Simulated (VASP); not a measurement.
# GaPH2 in VASP: further runs, part 2 of 2

VASP 6.6.1.

### Step 4. Single point, PBE+D3(BJ)

INCAR reads:

```
PREC = Accurate
ENCUT = 400
EDIFF = 1E-6
ISMEAR = 0
SIGMA = 0.02
LREAL = F
LASPH = T
NELM = 120
ALGO = Normal
ISIF = 2
LWAVE = F
LCHARG = T
LDIPOL = T
IDIPOL = 3
DIPOL = 0.5 0.5 0.501
GGA = PE
IVDW = 12
LELF = T
LVHAR = T
LVACPOTAV = T
NBANDS = 18
GGA_COMPAT = F
NELMDL = -8
```

KPOINTS reads:

```
Automatic mesh
0
Gamma
  9 9 1
```

POSCAR reads:

```
GaPH2
1.0
    3.6450000000      0.0000000000      0.0000000000
   -1.8225000000      3.1566625968      0.0000000000
    0.0000000000      0.0000000000     32.0000000000
Ga P H
1 1 2
Direct
    0.3333333333      0.6666666667      0.5126086259
    0.6666666667      0.3333333333      0.4875160361
    0.3333333333      0.6666666667      0.5625233616
    0.6666666667      0.3333333333      0.4419296116
```

Potentials or basis: VASP PAW PBE potentials, release 64 (Ga_d, P, H).

Run with:

```console
> cat potpaw_PBE.64/Ga_d/POTCAR potpaw_PBE.64/P/POTCAR potpaw_PBE.64/H/POTCAR > POTCAR
> mpirun -np 1 vasp_std > vasp.out
```

OUTCAR:

```text
PREC = Accurate
   ENCUT = 400
   EDIFF = 1E-6
   ISMEAR = 0
   LREAL = F
   LASPH = T
   NELM = 120
   ISIF = 2
   GGA = PE
   IVDW = 12
   NELMDL = -8
 IVDW          = 12

 ion  position               nearest neighbor table
   1  0.333  0.667  0.513-   3 1.60   2 2.25   2 2.25   2 2.25
   2  0.667  0.333  0.488-   4 1.46   1 2.25   1 2.25   1 2.25
   3  0.333  0.667  0.563-   1 1.60
   4  0.667  0.333  0.442-   2 1.46

  LATTYP: Found a hexagonal cell.
 ALAT       =     3.6450000000
 C/A-ratio  =     8.7791495199

  Lattice vectors:

 A1 = (   3.6450000000,   0.0000000000,   0.0000000000)
 A2 = (  -1.8225000000,   3.1566625968,   0.0000000000)
 A3 = (   0.0000000000,   0.0000000000,  32.0000000000)

Analysis of symmetry for initial positions (statically):
=====================================================================
 Subroutine PRICEL returns:
 Original cell was already a primitive cell.

 Routine SETGRP: Setting up the symmetry group for a
 hexagonal supercell.

 Subroutine GETGRP returns: Found  6 space group operations
 (whereof  6 operations were pure point group operations)
 out of a pool of 24 trial point group operations.

The static configuration has the point symmetry C_3v.

Analysis of symmetry for dynamics (positions and initial velocities):
=====================================================================
 Subroutine PRICEL returns:
 Original cell was already a primitive cell.

 Routine SETGRP: Setting up the symmetry group for a
 hexagonal supercell.

 Subroutine GETGRP returns: Found  6 space group operations
 (whereof  6 operations were pure point group operations)
 out of a pool of 24 trial point group operations.

The dynamic configuration has the point symmetry C_3v.

 Subroutine INISYM returns: Found  6 space group operations
 (whereof  6 operations are pure point group operations),
 and found     1 'primitive' translations

----------------------------------------------------------------------------------------

                                     Primitive cell

  volume of cell :     368.1931

  direct lattice vectors                    reciprocal lattice vectors
     3.645000000  0.000000000  0.000000000     0.274348422  0.158395136  0.000000000
    -1.822500000  3.156662597  0.000000000     0.000000000  0.316790271  0.000000000
     0.000000000  0.000000000 32.000000000     0.000000000  0.000000000  0.031250000

  length of vectors
     3.645000000  3.645000000 32.000000000     0.316790271  0.316790271  0.031250000

  position of ions in fractional coordinates (direct lattice)
     0.333333333  0.666666667  0.512608626
     0.666666667  0.333333333  0.487516036
     0.333333333  0.666666667  0.562523362
     0.666666667  0.333333333  0.441929612

  ion indices of the primitive-cell ions
   primitive index   ion index
                 1           1
                 2           2
                 3           3
                 4           4

----------------------------------------------------------------------------------------

 KPOINTS: Automatic mesh

Automatic generation of k-mesh.
 Grid dimensions read from file:
[... 29 lines left out ...]
  0.333333  0.111111  0.000000     12.000000
  0.444444  0.111111  0.000000      6.000000
  0.222222  0.222222  0.000000      6.000000
  0.333333  0.222222  0.000000     12.000000
  0.333333  0.333333  0.000000      2.000000
   k-points           NKPTS =     12   k-points in BZ     NKDIM =     12   number of bands    NBANDS=     18
   number of dos      NEDOS =    301   number of ions     NIONS =      4
   total plane-waves  NPLWV = 120960
   dimension x,y,z NGX =    24 NGY =   24 NGZ =  210
   dimension x,y,z NGXF=    48 NGYF=   48 NGZF=  420
   ions per type =               1   1   2
   NGX,Y,Z   is equivalent  to a cutoff of  10.95, 10.95, 10.91 a.u.
   NGXF,Y,Z  is equivalent  to a cutoff of  21.89, 21.89, 21.82 a.u.
 SYSTEM =  unknown system
   PREC   = accura    normal or accurate (medium, high low for compatibility)
   ISTART =      0    job   : 0-new  1-cont  2-samecut
   ICHARG =      2    charge: 1-file 2-atom 10-const
   ISPIN  =      1    spin polarized calculation?
   LNONCOLLINEAR =      F non collinear calculations
   LSORBIT =      F    spin-orbit coupling
   LASPH  =      T    aspherical Exc in radial PAW
   ENCUT  =  400.0 eV  29.40 Ry    5.42 a.u.   5.94  5.94 52.18*2*pi/ulx,y,z
   NELM   =    120;   NELMIN=  2; NELMDL= -8     # of ELM steps
   EDIFF  = 0.1E-05   stopping-criterion for ELM
   LREAL  =      F    real-space projection
   EDIFFG = 0.1E-04   stopping-criterion for IOM
   NSW    =      0    number of steps for IOM
   IBRION =     -1    ionic relax: 0-MD 1-quasi-New 2-CG
   NFREE  =      0    steps in history (QN), initial steepest desc. (CG)
   ISIF   =      2    stress and relaxation
   ISYM   =      2    0-nonsym 1-usesym 2-fastsym
   POTIM  = 0.5000    time-step for ionic-motion
   TEBEG  =    0.0;   TEEND  =   0.0 temperature during run
   PSTRESS=    0.0 pullay stress
   NELECT =      20.0000    total number of electrons
   NUPDOWN=      -1.0000    fix difference up-down
   EMIN   =  10.00;   EMAX   =-10.00  energy-range for DOS
   EFERMI =   0.00;   METHOD = LEGACY
   ISMEAR =     0;   SIGMA  =   0.02  broadening in eV -4-tet -1-fermi 0-gaus
   EFERMI_NEDOS =   21; number of points for ismear=-14 and -15
   IALGO  =     38    algorithm
   IMIX   =      4    mixing-type and parameters
     AMIX     =   0.40;   BMIX     =  1.00
     AMIX_MAG =   1.60;   BMIX_MAG =  1.00
  volume/ion in A,a.u.               =      92.05       621.17
  Fermi-wavevector in a.u.,A,eV,Ry     =   0.620002  1.171633  5.230110  0.384402
  Thomas-Fermi vector in A             =   1.678999
   LORBIT       =      0    0 simple, 1 ext, 2 COOP (PROOUT), +10 PAW based schemes
   GGA     = PE    functional components
   LHFCALC =     F    Hartree Fock is set to
   AEXX    =    0.0000 exact exchange contribution
   IVDW    =    12    specifies the selected vdW correction
   LEPSILON=     F    determine dielectric tensor
   LRPA    =     F    only Hartree local field effects (RPA)
 non-spin polarized calculation
 Gauss-broadening in eV      SIGMA  =   0.02
  energy-cutoff  :      400.00
  volume of cell :      368.19
 maximum number of plane-waves:      6744
 NGX is ok and might be reduce to    24
   NGX = 11   NGY = 11   NGZ =105

 dipolmoment           0.000000      0.000000     -0.000007 electrons x Angstroem

 number of electron      19.9999984 magnetization

 dipolmoment           0.000000      0.000000      0.117683 electrons x Angstroem

 Free energy of the ion-electron system (eV)
  ---------------------------------------------------
  ext. energy  EPLUGINS =         0.00000000
  ---------------------------------------------------
  free energy    TOTEN  =       -15.12848453 eV

  energy without entropy =      -15.12848453  energy(sigma->0) =      -15.12848453

 E-fermi :  -3.7622     XC(G=0):  -1.7032

 val. band max:       -3.9127886460   @ k =   0.0000   0.0000   0.0000
 cond. band min:      -0.9009593687   @ k =   0.0000   0.0000   0.0000
 fundamental gap:      3.0118292773
 Fermi energy:        -3.7622151827

 k-point     1 :       0.0000    0.0000    0.0000
  band No.  band energies     occupation
      1     -17.9958      2.00000
      2     -17.9958      2.00000
      3     -17.9951      2.00000
      4     -17.7980      2.00000
      5     -17.7980      2.00000
      6     -16.1769      2.00000
[... 229 lines left out ...]
      5     -17.8214      2.00000
      6     -13.9613      2.00000
[... 10 lines left out ...]
     17       4.7371      0.00000
     18       5.1383      0.00000

------------------------ aborting loop because EDIFF is reached ----------------------------------------

 Edisp (eV)   -0.41160

 E8    (eV) :    -0.1693

  FORCE on cell =-STRESS in cart. coord.  units (eV):
  Direction    XX          YY          ZZ          XY          YZ          ZX
  --------------------------------------------------------------------------------------
  -------------------------------------------------------------------------------------
  Total       3.89305     3.89305    -1.56797     0.00000    -0.00000     0.00000
  in kB      16.94046    16.94046    -6.82297     0.00000    -0.00000     0.00000
  external pressure =        9.02 kB  Pullay stress =        0.00 kB

 VOLUME and BASIS-vectors are now :
 -----------------------------------------------------------------------------
  energy-cutoff  :      400.00
  volume of cell :      368.19
      direct lattice vectors                 reciprocal lattice vectors
     3.645000000  0.000000000  0.000000000     0.274348422  0.158395136  0.000000000
    -1.822500000  3.156662597  0.000000000     0.000000000  0.316790271  0.000000000
     0.000000000  0.000000000 32.000000000     0.000000000  0.000000000  0.031250000

 POSITION                                       TOTAL-FORCE (eV/Angst)
 -----------------------------------------------------------------------------------
     -0.00000      2.10444     16.40348         0.000000      0.000000      1.254915
      1.82250      1.05222     15.60051        -0.000000     -0.000000     -1.389520
     -0.00000      2.10444     18.00075        -0.000000      0.000000     -0.577566
      1.82250      1.05222     14.14175        -0.000000      0.000000      0.712171
 -----------------------------------------------------------------------------------
    total drift:                               -0.000000     -0.000001      0.001726

  FREE ENERGIE OF THE ION-ELECTRON SYSTEM (eV)
  ---------------------------------------------------
  free  energy   TOTEN  =       -15.5400850970 eV

  energy  without entropy=      -15.5400850970  energy(sigma->0) =      -15.54008510

 vacuum level on the upper side and lower side of the slab         2.044         0.194
```

stdout:

```text
POSCAR found type information on POSCAR GaP H
 POSCAR found :  3 types and       4 ions
 scaLAPACK will be used
 LDA part: xc-table for (Slater+PW92), standard interpolation
 POSCAR, INCAR and KPOINTS ok, starting setup
 FFT: planning ... GRIDC
 FFT: planning ... GRID_SOFT
 FFT: planning ... GRID
 WAVECAR not read
 entering main loop
 -----------------------------------------------------------------------------
|                                                                             |
|           W    W    AA    RRRRR   N    N  II  N    N   GGGG   !!!           |
|           W    W   A  A   R    R  NN   N  II  NN   N  G    G  !!!           |
|           W    W  A    A  R    R  N N  N  II  N N  N  G       !!!           |
|           W WW W  AAAAAA  RRRRR   N  N N  II  N  N N  G  GGG   !            |
|           WW  WW  A    A  R   R   N   NN  II  N   NN  G    G                |
|           W    W  A    A  R    R  N    N  II  N    N   GGGG   !!!           |
|                                                                             |
|     Did not find any points to average over, which means that no vacuum     |
|     field-free region was found. Please increase the size of  your cell     |
|     in the dimension of the dipole correction to obtain accurate            |
|     workfunction values.                                                    |
|                                                                             |
 -----------------------------------------------------------------------------
```

It took 55 s on 1 thread of Intel Xeon 6975P-C (Granite Rapids), shared host; peak memory 0.36 GiB.

What came out:

```yaml
Free_energy: -15.5401 eV
Largest_force: 1.390 eV/Å
Band_gap_on_the_k_mesh: 3.01 eV
Dispersion_energy_per_atom: -0.103 eV
```

Forces in eV/Å, atoms in the order of the input:
```
Ga   0.000  0.000  1.255
P    0.000  0.000 -1.390
H    0.000  0.000 -0.578
H    0.000  0.000  0.712
```

### Step 5. Single point, PBE+D3(BJ)

INCAR reads:

```
ALGO = Normal ; DIPOL = 0.5 0.5 0.501
EDIFF = 1E-6 ; ENCUT = 400
GGA = PE ; GGA_COMPAT = F
IDIPOL = 3 ; ISIF = 2
ISMEAR = 0 ; IVDW = 12
LASPH = T ; LCHARG = F
LDIPOL = T ; LREAL = F
LWAVE = F ; NBANDS = 18
NELM = 120 ; NELMDL = -8
PREC = Accurate ; SIGMA = 0.02
```

KPOINTS reads:

```
k-points
0
Gamma
  9 9 1
```

POSCAR reads:

```
GaPH2
1.0
    3.6450000000      0.0000000000      0.0000000000
   -1.8225000000      3.1566625968      0.0000000000
    0.0000000000      0.0000000000     32.0000000000
Ga P H
1 1 2
Direct
    0.3333333333      0.6666666667      0.5131332481
    0.6666666667      0.3333333333      0.4867726990
    0.3333333333      0.6666666667      0.5655702366
    0.6666666667      0.3333333333      0.4388827366
```

Run with:

```console
> cat potpaw_PBE.64/Ga_d/POTCAR potpaw_PBE.64/P/POTCAR potpaw_PBE.64/H/POTCAR > POTCAR
> mpirun -np 1 vasp_std > vasp.out
```

Run time: 63 s. Hardware: 1 thread of Intel Xeon 6975P-C (Granite Rapids), shared host; peak memory 0.36 GiB.

It converged, with:

| Property | Result |
| --- | --- |
| Free energy | -15.3851 eV |
| Largest force | 1.996 eV/Å |
| Band gap on the k mesh | 2.65 eV |
| Dispersion energy per atom | -0.102 eV |

Forces in eV/Å, atoms in the order of the input:
```
Ga   0.000  0.000  1.626
P    0.000  0.000 -1.996
H    0.000  0.000 -1.373
H    0.000  0.000  1.743
```

Levels at points of the mesh, in eV from the valence-band top:
| k point | band 6 | band 7 | band 8 | band 9 | band 10 | band 11 | band 12 | band 13 | band 14 | band 15 |
| --- | --- | --- | --- | --- | --- | --- | --- | --- | --- | --- |
| (0.00, 0.00, 0.00) | -12.20 | -6.36 | -2.55 | 0.00 | 0.00 | 2.65 | 3.29 | 4.11 | 4.52 | 5.06 |

### Step 6. Summary

| cell | gap on the mesh (eV) | largest force (eV/Å) |
| --- | --- | --- |
| as given, atomic positions A | 3.01 | 2.93 |
| as given, atomic positions B | 3.08 | 0.79 |
| as given, atomic positions C | 3.01 | 1.39 |
| as given, atomic positions D | 2.65 | 2.00 |

Alike in all rows: task single point; level PBE+D3(BJ); potentials or basis VASP PAW PBE potentials, release 64 (Ga_d, P, H); no spin polarisation; k mesh 9 × 9 × 1; cutoff (eV) 400; smearing gaussian 0.02 eV.

Absolute energies hang on the potentials; compare differences alone.
